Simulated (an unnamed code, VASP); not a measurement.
Si24CCl4F2: VASP beside the unnamed code

```
Si Cl C F
1.0
     7.66719    0.00000    0.00000
     0.00000    7.66719    0.00000
     0.00000    0.00000   27.74830
Si Cl C F
24 4 1 2
Direct
  0.40651 0.25000 0.35775
  0.40651 0.75000 0.35775
  0.09349 0.25000 0.35775
  0.09349 0.75000 0.35775
  0.50000 0.50000 0.40660
  0.50000 0.00000 0.40660
  0.00000 0.50000 0.40660
  0.00000 0.00000 0.40660
  0.75022 0.49982 0.45118
  0.74958 0.99979 0.45177
  0.25077 0.49990 0.45817
  0.24969 0.99990 0.45958
  0.75470 0.74841 0.49907
  0.75458 0.25118 0.49905
  0.24738 0.74669 0.50884
  0.24737 0.25308 0.50884
  0.98686 0.73392 0.55399
  0.98675 0.26588 0.55394
  0.51163 0.74671 0.55257
  0.51164 0.25305 0.55259
  0.91696 0.99996 0.58966
  0.93480 0.49984 0.60776
  0.60738 0.99986 0.58928
  0.64483 0.49990 0.58378
  0.50272 0.24858 0.28831
  0.50271 0.75115 0.28831
  0.99706 0.24912 0.28832
  0.99704 0.75069 0.28833
  0.75936 0.99950 0.64584
  0.75823 0.85385 0.67433
  0.75781 0.14283 0.67509
```

Alike in both runs: task single point; functional PBE; dispersion D3(BJ); k mesh 2 × 2 × 1; occupations gaussian, width 0.05 eV; no spin polarisation.

```csv
,VASP,unnamed code
version,VASP 6.6.1,unnamed code
potentials or method,"VASP PAW PBE potentials, release 64 (Si, Cl, C, F)","scalar-relativistic, plane waves, PAW"
plane-wave cutoff (eV),520,420
valence electrons in the cell,142,142
```

|  | VASP | unnamed code | unnamed code less VASP |
| --- | --- | --- | --- |
| gap on the k mesh at the Fermi level (eV) | 0.22 | 0.22 | -0.001 |
| least direct gap on the mesh (eV) | 0.35 | 0.35 | -0.001 |
| rms of the force components (eV/Å) | 0.489 | 0.488 | -0.0013 |

Atom by atom the forces differ by 0.073 eV/Å (rms over components).

Time and hardware:

- unnamed code: 13 s of wall time on 4 threads of an Intel Xeon Platinum 8259CL (Skylake/Cascade Lake), started by `dft run input.yaml --threads 4 --pin off --max-ram 10240MiB --backend cpu --events-out ev --progress --plain --runs-dir out`.

Each time is that of a single run on a shared host, so it is rough. A run may also have computed things that aren't shown. The unnamed code was a development build.
